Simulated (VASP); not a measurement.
The system is Zn.

```
Zn
1.0
     2.66480    0.00000    0.00000
    -1.33240    2.30778    0.00000
     0.00000    0.00000    4.94670
Zn
2
Direct
  0.33333 0.66667 0.25000
  0.66667 0.33333 0.75000
```

```yaml
Program: VASP 6.6.1
Task: relaxation of cell and atoms
Functional: PBEsol
Potentials_or_basis: VASP PAW PBE potentials, release 64 (Zn)
Cutoff: 500 eV
k_mesh: 17 × 17 × 8
Occupations: fermi-dirac, width 0.05 eV
Spin: no spin polarisation
```

At the start: pressure -5.0 GPa; volume 15.21 Å³/atom.

Question: Where does the relaxation end?

Answer: Over 10 steps the energy falls by 18.4 meV/atom and the volume is 14.08 Å³/atom (-7.4 %); space group P6_3/mmc (No. 194, to 0.1 Å) before and after.

Step by step:
```csv
step,energy change (eV),largest force (eV/Å),pressure (GPa),volume (Å³)
1,0.0000,0.0000,-4.99,30.42
2,-0.0301,0.0000,0.67,28.38
3,-0.0306,0.0000,-0.05,28.60
4,-0.0313,0.0000,-0.05,28.56
5,-0.0332,0.0000,-0.04,28.44
6,-0.0365,0.0000,0.11,28.18
7,-0.0267,0.0000,1.46,27.64
8,-0.0367,0.0000,0.22,28.10
9,-0.0364,0.0000,-0.58,28.33
10,-0.0368,0.0000,-0.01,28.16
```

Final structure:
```yaml
crystal:
  lattice:
    - [2.64136, 0.00000, 0.00000]
    - [-1.32068, 2.28748, 0.00000]
    - [0.00000, 0.00000, 4.66126]
  atoms:
    - { symbol: Zn, position: [0.33333, 0.66667, 0.25000] }
    - { symbol: Zn, position: [0.66667, 0.33333, 0.75000] }
```

Caveat: the PAW data sets were made with another functional, which shifts forces and pressure a little.

The PBEsol cell relaxation behind this (2 atoms in its input) took 10 min (wall time) on one MPI rank of AMD EPYC 7R13. Command: `mpirun -np 1 vasp_std > vasp.out`. The host was shared with other jobs.
